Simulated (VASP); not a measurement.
# AlInSb2 (Pmm2) in VASP: single point with PBEsol

Aim: the single point of AlInSb2 with PBEsol.

All numbers are computed with VASP 6.6.1; they aren't measurements. Logs are shortened: lines on timing, memory, paths and dates and some standing lists are left out, and cuts for length are marked.

## Step 1: The cell of the first run

Symmetry: Pmm2, No. 25, orthorhombic system. Conventional cell: a = 4.354 Å, b = 4.354 Å, c = 6.475 Å, α = 90.00°, β = 90.00°, γ = 90.00°. In (site symmetry mm2) has 4 Sb at 2.67 to 2.76 Å within 3.5 Å. Sb (site symmetry mm2) has 2 Al at 2.76 Å and 2 In at 2.76 Å within 3.6 Å. Within 3.5 Å of Sb (site symmetry mm2) lie 2 In at 2.67 Å and 2 Al at 2.67 Å. Al (site symmetry mm2) has 4 Sb at 2.67 to 2.76 Å within 3.5 Å.

## Step 2: Single point, PBEsol

INCAR reads:

```
SYSTEM = AlInSb2
PREC = Accurate ; ENCUT = 400
EDIFF = 1E-6 ; ISMEAR = -1
SIGMA = 0.05 ; LREAL = .False.
LASPH = .True. ; NELM = 120
ALGO = Normal ; ISIF = 2
LWAVE = .False. ; LCHARG = .False.
GGA = PS ; NBANDS = 21
GGA_COMPAT = .False.
```

KPOINTS reads:

```
regular mesh
0
Gamma
  6 6 4
  0 0 0
```

POSCAR reads:

```
AlInSb2
1.0
    3.0786230000      3.0786230000      0.0000000000
   -3.0786230000      3.0786230000      0.0000000000
    0.0000000000      0.0000000000      6.4747310000
In Sb Al
1 2 1
Direct
    0.0000000000      0.0000000000      0.0000000000
    0.5000000000      0.0000000000      0.2622590000
    0.0000000000      0.5000000000      0.7622590000
    0.5000000000      0.5000000000      0.5245170000
```

Potentials or basis: VASP PAW PBE potentials, release 64 (In_d, Sb, Al).

Run with:

```sh
$ cat potpaw_PBE.64/In_d/POTCAR potpaw_PBE.64/Sb/POTCAR potpaw_PBE.64/Al/POTCAR > POTCAR
$ mpirun -np 1 vasp_std > vasp.out
```

OUTCAR:

```text
SYSTEM = AlInSb2
   PREC = Accurate
   ENCUT = 400
   EDIFF = 1E-6
   ISMEAR = -1
   LREAL = .False.
   LASPH = .True.
   NELM = 120
   ISIF = 2
   GGA = PS

 ion  position               nearest neighbor table
   1  0.000  0.000  0.000-   3 2.67   3 2.67   2 2.76   2 2.76
   2  0.500  0.000  0.262-   4 2.76   4 2.76   1 2.76   1 2.76
   3  0.000  0.500  0.762-   1 2.67   1 2.67   4 2.67   4 2.67
   4  0.500  0.500  0.525-   3 2.67   3 2.67   2 2.76   2 2.76

  LATTYP: Found a simple tetragonal cell.
 ALAT       =     4.3538304000
 C/A-ratio  =     1.4871344093

  Lattice vectors:

 A1 = (   3.0786230000,   3.0786230000,   0.0000000000)
 A2 = (  -3.0786230000,   3.0786230000,   0.0000000000)
 A3 = (   0.0000000000,   0.0000000000,   6.4747310000)

Analysis of symmetry for initial positions (statically):
=====================================================================
 Subroutine PRICEL returns:
 Original cell was already a primitive cell.

 Routine SETGRP: Setting up the symmetry group for a
 simple tetragonal supercell.

 Subroutine GETGRP returns: Found  4 space group operations
 (whereof  4 operations were pure point group operations)
 out of a pool of 16 trial point group operations.

The static configuration has the point symmetry C_2v.

Analysis of symmetry for dynamics (positions and initial velocities):
=====================================================================
 Subroutine PRICEL returns:
 Original cell was already a primitive cell.

 Routine SETGRP: Setting up the symmetry group for a
 simple tetragonal supercell.

 Subroutine GETGRP returns: Found  4 space group operations
 (whereof  4 operations were pure point group operations)
 out of a pool of 16 trial point group operations.

The dynamic configuration has the point symmetry C_2v.

 Subroutine INISYM returns: Found  4 space group operations
 (whereof  4 operations are pure point group operations),
 and found     1 'primitive' translations

----------------------------------------------------------------------------------------

                                     Primitive cell

  volume of cell :     122.7340

  direct lattice vectors                    reciprocal lattice vectors
     3.078623000  3.078623000  0.000000000     0.162410272  0.162410272  0.000000000
    -3.078623000  3.078623000  0.000000000    -0.162410272  0.162410272  0.000000000
     0.000000000  0.000000000  6.474731000     0.000000000  0.000000000  0.154446571

  length of vectors
     4.353830400  4.353830400  6.474731000     0.229682810  0.229682810  0.154446571

  position of ions in fractional coordinates (direct lattice)
     0.000000000  0.000000000  0.000000000
     0.500000000  0.000000000  0.262259000
     0.000000000  0.500000000  0.762259000
     0.500000000  0.500000000  0.524517000

  ion indices of the primitive-cell ions
   primitive index   ion index
                 1           1
                 2           2
                 3           3
                 4           4

----------------------------------------------------------------------------------------

 KPOINTS: regular mesh

Automatic generation of k-mesh.
 Grid dimensions read from file:
 generate k-points for:    6    6    4

 Generating k-lattice:

  Cartesian coordinates                     Fractional coordinates (reciprocal lattice)
     0.027068379  0.027068379  0.000000000     0.166666667  0.000000000  0.000000000
    -0.027068379  0.027068379  0.000000000     0.000000000  0.166666667  0.000000000
     0.000000000  0.000000000  0.038611643     0.000000000  0.000000000  0.250000000

  Length of vectors
     0.038280468  0.038280468  0.038611643

  Shift w.r.t. Gamma in fractional coordinates (k-lattice)
     0.000000000  0.000000000  0.000000000

 Subroutine IBZKPT returns following result:
 ===========================================

 Found     48 irreducible k-points:

 Following reciprocal coordinates:
            Coordinates               Weight
  0.000000  0.000000  0.000000      1.000000
  0.166667  0.000000  0.000000      2.000000
  0.000000  0.166667  0.000000      2.000000
  0.333333  0.000000  0.000000      2.000000
  0.000000  0.333333  0.000000      2.000000
  0.500000  0.000000  0.000000      1.000000
[... 16 lines left out ...]
  0.000000  0.500000  0.250000      2.000000
  0.166667  0.166667  0.250000      8.000000
 [... further k-points ...]
   k-points           NKPTS =     48   k-points in BZ     NKDIM =     48   number of bands    NBANDS=     21
   number of dos      NEDOS =    301   number of ions     NIONS =      4
   total plane-waves  NPLWV =  32928
   dimension x,y,z NGX =    28 NGY =   28 NGZ =   42
   dimension x,y,z NGXF=    56 NGYF=   56 NGZF=   84
   ions per type =               1   2   1
   NGX,Y,Z   is equivalent  to a cutoff of  10.69, 10.69, 10.78 a.u.
   NGXF,Y,Z  is equivalent  to a cutoff of  21.38, 21.38, 21.57 a.u.
 SYSTEM =  AlInSb2
   PREC   = accura    normal or accurate (medium, high low for compatibility)
   ISTART =      0    job   : 0-new  1-cont  2-samecut
   ICHARG =      2    charge: 1-file 2-atom 10-const
   ISPIN  =      1    spin polarized calculation?
   LNONCOLLINEAR =      F non collinear calculations
   LSORBIT =      F    spin-orbit coupling
   LASPH  =      T    aspherical Exc in radial PAW
   ENCUT  =  400.0 eV  29.40 Ry    5.42 a.u.   7.10  7.10 10.56*2*pi/ulx,y,z
   NELM   =    120;   NELMIN=  2; NELMDL= -5     # of ELM steps
   EDIFF  = 0.1E-05   stopping-criterion for ELM
   LREAL  =      F    real-space projection
   EDIFFG = 0.1E-04   stopping-criterion for IOM
   NSW    =      0    number of steps for IOM
   IBRION =     -1    ionic relax: 0-MD 1-quasi-New 2-CG
   NFREE  =      0    steps in history (QN), initial steepest desc. (CG)
   ISIF   =      2    stress and relaxation
   ISYM   =      2    0-nonsym 1-usesym 2-fastsym
   POTIM  = 0.5000    time-step for ionic-motion
   TEBEG  =    0.0;   TEEND  =   0.0 temperature during run
   PSTRESS=    0.0 pullay stress
   NELECT =      26.0000    total number of electrons
   NUPDOWN=      -1.0000    fix difference up-down
   EMIN   =  10.00;   EMAX   =-10.00  energy-range for DOS
   EFERMI =   0.00;   METHOD = LEGACY
   ISMEAR =    -1;   SIGMA  =   0.05  broadening in eV -4-tet -1-fermi 0-gaus
   EFERMI_NEDOS =   21; number of points for ismear=-14 and -15
   IALGO  =     38    algorithm
   IMIX   =      4    mixing-type and parameters
     AMIX     =   0.40;   BMIX     =  1.00
     AMIX_MAG =   1.60;   BMIX_MAG =  1.00
  volume/ion in A,a.u.               =      30.68       207.06
  Fermi-wavevector in a.u.,A,eV,Ry     =   0.975913  1.844208 12.958269  0.952406
  Thomas-Fermi vector in A             =   2.106490
   LORBIT       =      0    0 simple, 1 ext, 2 COOP (PROOUT), +10 PAW based schemes
   GGA     = PS    functional components
   LHFCALC =     F    Hartree Fock is set to
   AEXX    =    0.0000 exact exchange contribution
   IVDW    =     0    specifies the selected vdW correction
   LEPSILON=     F    determine dielectric tensor
   LRPA    =     F    only Hartree local field effects (RPA)
 non-spin polarized calculation
  energy-cutoff  :      400.00
  volume of cell :      122.73
 maximum number of plane-waves:      2252
   NGX = 15   NGY = 15   NGZ = 21

 number of electron      25.9999970 magnetization

 Free energy of the ion-electron system (eV)
  ---------------------------------------------------
  ext. energy  EPLUGINS =         0.00000000
  ---------------------------------------------------
  free energy    TOTEN  =       -16.29085262 eV

  energy without entropy =      -16.29077074  energy(sigma->0) =      -16.29081168

 E-fermi :   5.5430     XC(G=0):  -8.9435

 val. band max:        5.2531768664   @ k =   0.0000   0.0000   0.0000
 cond. band min:       5.8067847217   @ k =   0.0000   0.0000   0.0000
 fundamental gap:      0.5536078553
 Fermi energy:         5.5429721864

 k-point     1 :       0.0000    0.0000    0.0000
  band No.  band energies     occupation
      1      -9.5607      2.00000
      2      -9.4811      2.00000
      3      -9.4349      2.00000
      4      -9.3838      2.00000
      5      -9.3695      2.00000
      6      -5.8545      2.00000
[... 13 lines left out ...]
     20      11.0622      0.00000
     21      12.6743      0.00000

 k-point     2 :       0.1667    0.0000    0.0000
  band No.  band energies     occupation
      1      -9.5526      2.00000
      2      -9.4805      2.00000
      3      -9.4485      2.00000
      4      -9.3798      2.00000
      5      -9.3725      2.00000
      6      -5.6790      2.00000
[... 13 lines left out ...]
     20      11.9359      0.00000
     21      11.9512      0.00000

 k-point     3 :       0.0000    0.1667    0.0000
  band No.  band energies     occupation
      1      -9.5562      2.00000
      2      -9.4869      2.00000
      3      -9.4341      2.00000
      4      -9.3821      2.00000
      5      -9.3730      2.00000
      6      -5.6671      2.00000
[... 13 lines left out ...]
     20      11.8849      0.00000
     21      12.2054      0.00000

 k-point     4 :       0.3333    0.0000    0.0000
  band No.  band energies     occupation
      1      -9.5343      2.00000
      2      -9.4792      2.00000
      3      -9.4773      2.00000
      4      -9.3785      2.00000
      5      -9.3717      2.00000
      6      -5.2025      2.00000
[... 13 lines left out ...]
     20      10.8757      0.00000
     21      11.1723      0.00000

 k-point     5 :       0.0000    0.3333    0.0000
  band No.  band energies     occupation
      1      -9.5587      2.00000
      2      -9.4869      2.00000
      3      -9.4323      2.00000
      4      -9.3801      2.00000
      5      -9.3780      2.00000
      6      -5.1434      2.00000
[... 13 lines left out ...]
     20      11.0654      0.00000
     21      11.2233      0.00000
[... 382 lines left out ...]
     20      10.8636      0.00000
     21      11.1189      0.00000

 k-point    22 :       0.5000    0.0000    0.2500
  band No.  band energies     occupation
      1      -9.5198      2.00000
      2      -9.4981      2.00000
      3      -9.4786      2.00000
      4      -9.3815      2.00000
      5      -9.3670      2.00000
      6      -4.7394      2.00000
[... 13 lines left out ...]
     20      11.3902      0.00000
     21      11.6152      0.00000

 k-point    23 :       0.0000    0.5000    0.2500
  band No.  band energies     occupation
      1      -9.5661      2.00000
      2      -9.4822      2.00000
      3      -9.4315      2.00000
      4      -9.3837      2.00000
      5      -9.3750      2.00000
      6      -4.4704      2.00000
[... 13 lines left out ...]
     20      11.2899      0.00000
     21      11.7531      0.00000

 k-point    24 :       0.1667    0.1667    0.2500
  band No.  band energies     occupation
      1      -9.5504      2.00000
      2      -9.4853      2.00000
      3      -9.4458      2.00000
      4      -9.3782      2.00000
      5      -9.3762      2.00000
      6      -5.3416      2.00000
[... 13 lines left out ...]
     20       9.7809      0.00000
     21      11.4836      0.00000

 [... further k-points ...]
[... 5 lines left out ...]
  --------------------------------------------------------------------------------------
  -------------------------------------------------------------------------------------
  Total        2.4375986      2.4375986      0.6884424     -0.4865848      0.0000000      0.0000000
  in kB       31.8205755     31.8205755      8.9869737     -6.3519101      0.0000000      0.0000000
  external PRESSURE =      24.2093749 kB  Pullay stress =       0.0000000 kB

 VOLUME and BASIS-vectors are now :
 -----------------------------------------------------------------------------
  energy-cutoff  :      400.00
  volume of cell :      122.73
      direct lattice vectors                 reciprocal lattice vectors
     3.078623000  3.078623000  0.000000000     0.162410272  0.162410272  0.000000000
    -3.078623000  3.078623000  0.000000000    -0.162410272  0.162410272  0.000000000
     0.000000000  0.000000000  6.474731000     0.000000000  0.000000000  0.154446571

 POSITION                                       TOTAL-FORCE (eV/Angst)
 -----------------------------------------------------------------------------------
      0.00000      0.00000      0.00000        -0.000000      0.000000      0.987655
      1.53931      1.53931      1.69806         0.000000     -0.000000      1.019689
     -1.53931      1.53931      4.93542         0.000000     -0.000000     -1.178405
      0.00000      3.07862      3.39611         0.000000     -0.000000     -0.828940
 -----------------------------------------------------------------------------------
    total drift:                                0.000000     -0.000000      0.000155

  FREE ENERGIE OF THE ION-ELECTRON SYSTEM (eV)
  ---------------------------------------------------
  free  energy   TOTEN  =       -16.2908526164 eV

  energy  without entropy=      -16.2907707375  energy(sigma->0) =      -16.29081168
```

Wall time 52 s (1 thread of Intel Xeon (Emerald Rapids), shared host); peak memory 0.23 GiB.

What came out:

- Free energy: -16.2909 eV
- Pressure: 2.4 GPa
- Largest force: 1.178 eV/Å
- Band gap on the k mesh: 0.55 eV

Forces on the atoms (eV/Å):
```
In   0.000  0.000  0.988
Sb   0.000  0.000  1.020
Sb   0.000  0.000 -1.178
Al   0.000  0.000 -0.829
```

Stress tensor (GPa, compression positive):
```
 3.18 -0.64  0.00
-0.64  3.18  0.00
 0.00  0.00  0.90
```

Caveat: semilocal functionals underestimate gaps, and a narrow one can read as zero; the PAW data sets were made with another functional, which shifts forces and pressure a little; spin-orbit coupling is left out, which moves the levels of the heavy elements.
